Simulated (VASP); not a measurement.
A run of VASP 6.6.1 is set up as follows.

The input INCAR:

```
PREC = Accurate ; ENCUT = 520
EDIFF = 1E-6 ; ISMEAR = 0
SIGMA = 0.1 ; LREAL = F
LASPH = T ; NELM = 80
ALGO = Normal ; ISIF = 2
LWAVE = F ; LCHARG = F
GGA = PE ; NBANDS = 48
```

Contents of KPOINTS:

```
regular mesh
0
Gamma
  4 4 4
```

File POSCAR:

```
Ge5F
1.0
    0.0000000000      3.7581508300      3.7581508300
    3.7581508300      0.0000000000      3.7581508300
    3.7581508300      3.7581508300      0.0000000000
Ge F
5 1
Direct
    0.7500000000      0.7500000000      0.7500000000
    0.3758891600      0.3758891600      0.8723325100
    0.3758891600      0.8723325100      0.3758891600
    0.3758891600      0.3758891600      0.3758891600
    0.8723325100      0.3758891600      0.3758891600
    0.0000000000      0.0000000000      0.0000000000
```

Potentials or basis: VASP PAW PBE potentials, release 64 (Ge_d, F).

The run is started by

```console
$ cat potpaw_PBE.64/Ge_d/POTCAR potpaw_PBE.64/F/POTCAR > POTCAR
$ mpirun -np 1 vasp_std > vasp.out
```

(1) Estimate the band gap on the k mesh.

(2) Predict the pressure.

Answers

(1) zero (an odd number of electrons rules out a gap without spin polarisation).

(2) 5.0 GPa.

Caveat: the k points lie up to 0.36 Å⁻¹ apart, too coarse for converged energies and pressures of a metal; an odd number of electrons without spin polarisation forces a metal; a magnetic or distorted state may lie lower.

Timing: the PBE single point behind this (6 atoms in its input) needed 31 s of wall time on one MPI rank of Intel Xeon 6975P-C (Granite Rapids). The host was shared with other jobs.
